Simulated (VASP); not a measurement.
Here is a VASP 6.6.1 calculation.

INCAR

```
SYSTEM = TbGa2O3
PREC = Accurate
ENCUT = 600
EDIFF = 1E-6
ISMEAR = 0
SIGMA = 0.2
LREAL = .FALSE.
LASPH = .TRUE.
NELM = 200
ALGO = Normal
ISIF = 2
LWAVE = .FALSE.
LCHARG = .FALSE.
GGA = PE
NBANDS = 40
GGA_COMPAT = .FALSE.
LMAXMIX = 6
```

File KPOINTS:

```
regular mesh
0
G
  4 4 3
  0 0 0
```

Contents of POSCAR:

```
TbGa2O3
1.0
    3.2019695775      0.0000000000      0.0000000000
    0.0000000000      3.2019695775      0.0000000000
    0.0000000000      0.0000000000      8.3861637183
Tb Ga O
1 2 3
Direct
    0.5000000000      0.5000000000      0.5000000000
    0.0000000000      0.0000000000      0.1558966624
    0.0000000000      0.0000000000      0.8441033376
    0.5000000000      0.5000000000      0.2228473316
    0.5000000000      0.5000000000      0.7771526684
    0.0000000000      0.0000000000      0.5000000000
```

Potentials or basis: VASP PAW PBE potentials, release 64 (Tb, Ga_d, O).

The run is started by

```sh
$ cat potpaw_PBE.64/Tb/POTCAR potpaw_PBE.64/Ga_d/POTCAR potpaw_PBE.64/O/POTCAR > POTCAR
$ mpirun -np 1 vasp_std > vasp.out
```

**Question.** Predict the band gap on the k mesh.

**Answer.** Zero (an odd number of electrons rules out a gap without spin polarisation).

**Question.** Estimate the pressure.

**Answer.** -0.3 GPa.

**Question.** Predict the largest force.

**Answer.** 0.434 eV/Å.

Forces in eV/Å, atoms in the order of the input:
```
Tb   0.000  0.000  0.000
Ga   0.000  0.000  0.145
Ga   0.000  0.000 -0.145
O    0.000  0.000 -0.434
O    0.000  0.000  0.434
O    0.000  0.000  0.000
```

Caveat: the k points lie up to 0.49 Å⁻¹ apart, too coarse for converged energies and pressures of a metal; spin-orbit coupling is left out, which moves the levels of the heavy elements; an odd number of electrons without spin polarisation forces a metal; a magnetic or distorted state may lie lower; the run has no spin polarisation; semilocal functionals describe open f shells poorly, which spoils levels, moments and volumes. With open d or f shells a metallic result of PBE can be an artefact of self-interaction; +U or a hybrid may open a gap.

Timing: the PBE single point behind this (6 atoms in its input) took 3.8 min (wall time) on one MPI rank of Intel Xeon (Emerald Rapids). The host was shared, so the time is rough.
